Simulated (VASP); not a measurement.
Set up this calculation in VASP 6.6.1, as the native input.

* Task: relaxation of cell and atoms
* Functional: r2SCAN
* Potentials or basis: VASP PAW PBE potentials, release 64 (Ga_d, As)
* Cutoff: 550 eV
* k mesh: 8 × 8 × 8
* Occupations: gaussian, width 0.02 eV
* Spin: no spin polarisation
* Dipole correction: no
* Further INCAR settings: ALGO = Normal; EDIFF = 1e-07; IBRION = 2; EDIFFG = -0.002; NSW = 100; ISIF = 3

GaAs:

```
Ga As
1.0
     0.00000    2.82685    2.82685
     2.82685    0.00000    2.82685
     2.82685    2.82685    0.00000
Ga As
1 1
Direct
  0.00000 0.00000 0.00000
  0.25000 0.25000 0.25000
```

One way to write it, as run:

POSCAR

```
GaAs
1.0
    0.0000000000      2.8268500000      2.8268500000
    2.8268500000      0.0000000000      2.8268500000
    2.8268500000      2.8268500000      0.0000000000
Ga As
1 1
Direct
    0.0000000000      0.0000000000      0.0000000000
    0.2500000000      0.2500000000      0.2500000000
```

INCAR.step1

```
SYSTEM = GaAs
PREC = Accurate
ENCUT = 550
ISMEAR = 0
SIGMA = 0.02
LREAL = .False.
LASPH = .True.
NELM = 120
GGA = PE
ALGO = Normal
EDIFF = 1E-5
LWAVE = .True.
LCHARG = .False.
GGA_COMPAT = .False.
IBRION = 2
ISIF = 3
EDIFFG = -0.005
NELMIN = 4
NSW = 100
```

INCAR.step2

```
SYSTEM = GaAs
PREC = Accurate
ENCUT = 550
EDIFF = 1E-7
ISMEAR = 0
SIGMA = 0.02
LREAL = .False.
LASPH = .True.
NELM = 120
ALGO = Normal
ISIF = 3
LWAVE = .False.
LCHARG = .False.
METAGGA = R2SCAN
LMIXTAU = .True.
IBRION = 2
NSW = 100
EDIFFG = -0.002
ISTART = 1
GGA_COMPAT = .False.
NELMIN = 4
```

KPOINTS

```
Automatic mesh
0
Gamma
  8 8 8
  0 0 0
```

Potentials or basis: VASP PAW PBE potentials, release 64 (Ga_d, As).

Launch:

```sh
$ cat potpaw_PBE.64/Ga_d/POTCAR potpaw_PBE.64/As/POTCAR > POTCAR
$ cp INCAR.step1 INCAR
$ mpirun -np 1 vasp_std > vasp.out
$ cp INCAR.step2 INCAR
$ mpirun -np 1 vasp_std > vasp.out
```

It gave:

The relaxed volume is 22.77 Å³/atom. The relaxed cell is a = 4.009 Å, b = 4.009 Å, c = 4.009 Å, α = 60.00°, β = 60.00°, γ = 60.00°, the space group after relaxing (to 0.1 Å) is F-43m (No. 216) and the energy gained by relaxing is 0.3 meV/atom. The ionic steps are 4. The pressure after relaxing is 0.0 GPa and the band gap on the k mesh is 0.93 eV.

Caveat: the PAW data sets were made with another functional, which shifts forces and pressure a little.

It took 8 min on 1 thread of Intel Xeon 8481C, on a shared host, peak memory 0.2 GiB.
